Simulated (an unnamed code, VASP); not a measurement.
La in VASP and in the unnamed code

```xyz
1
Lattice="-2.0976 2.0976 2.0976 2.0976 -2.0976 2.0976 2.0976 2.0976 -2.0976" Properties=species:S:1:pos:R:3 pbc="T T T"
La    0.0000    0.0000    0.0000
```

Alike in both runs: task single point; functional r2SCAN; k mesh 12 × 12 × 12; occupations fermi-dirac, width 0.1 eV; no spin polarisation.

|  | VASP | unnamed code |
| --- | --- | --- |
| version | VASP 6.6.1 | unnamed code |
| potentials or method | VASP PAW PBE potentials, release 64 (La) | plane waves (500 eV) with PAW, scalar-relativistic |
| plane-wave cutoff (eV) | 520 | 500 |
| valence electrons in the cell | 11 | 11 |

The unnamed code gave:

| Quantity | Value |
| --- | --- |
| pressure (GPa) | 1.1 |

Q: Estimate VASP's values.

A: Pressure (GPa): 1.2.

VASP's potentials were made for PBE, not for r2SCAN.

Spin-orbit coupling is off throughout.

Time and hardware:

|  | VASP | unnamed code |
| --- | --- | --- |
| wall time | not given | 9.1 s |
| run on | 1 core | 1 thread |
| processor | Intel Xeon Platinum 8488C (Sapphire Rapids) | Intel Xeon Platinum 8259CL (Skylake/Cascade Lake) |
| launch command | `mpirun -np 1 vasp_std > vasp.out` | `dft run input.yaml --threads 1 --pin off --max-ram 3584MiB --backend cpu --events-out ev --progress --plain --runs-dir out` |

Each run was timed once on a shared host, so it is rough. A run may also have computed things that aren't shown. The unnamed code was a development build.
